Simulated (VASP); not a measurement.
WS2, 3 atoms in the cell. The cell holds a slab with vacuum, 3 atoms: a = 3.601 Å, b = 3.601 Å, c = 18.000 Å, α = 90.00°, β = 90.00°, γ = 120.00°. 

```yaml
Program: VASP 6.6.1
Task: relaxation of cell and atoms
Functional: PBE
Potentials_or_basis: VASP PAW PBE potentials, release 64 (W_sv, S)
Cutoff: 500 eV
k_mesh: 12 × 12 × 1
Occupations: fermi-dirac, width 0.02 eV
Spin: no spin polarisation
Dipole_correction: yes
Further_INCAR_settings: ALGO = Normal; EDIFF = 1e-07; NELMDL = -8; IBRION = 2; EDIFFG = -0.005; NSW = 80; ISIF = 3
```

Potentials or basis: VASP PAW PBE potentials, release 64 (W_sv, S).

Run with:

```console
$ cat potpaw_PBE.64/W_sv/POTCAR potpaw_PBE.64/S/POTCAR > POTCAR
$ mpirun -np 1 vasp_std > vasp.out
```

Hardware: 1 thread of Intel Xeon 8259CL (shared host).

Estimate the wall time of this run.

Run time: 24 min on 1 thread of Intel Xeon 8259CL, on a shared host, peak memory 0.37 GiB. Counts: scf iterations 177, k points 19, ion steps 11.
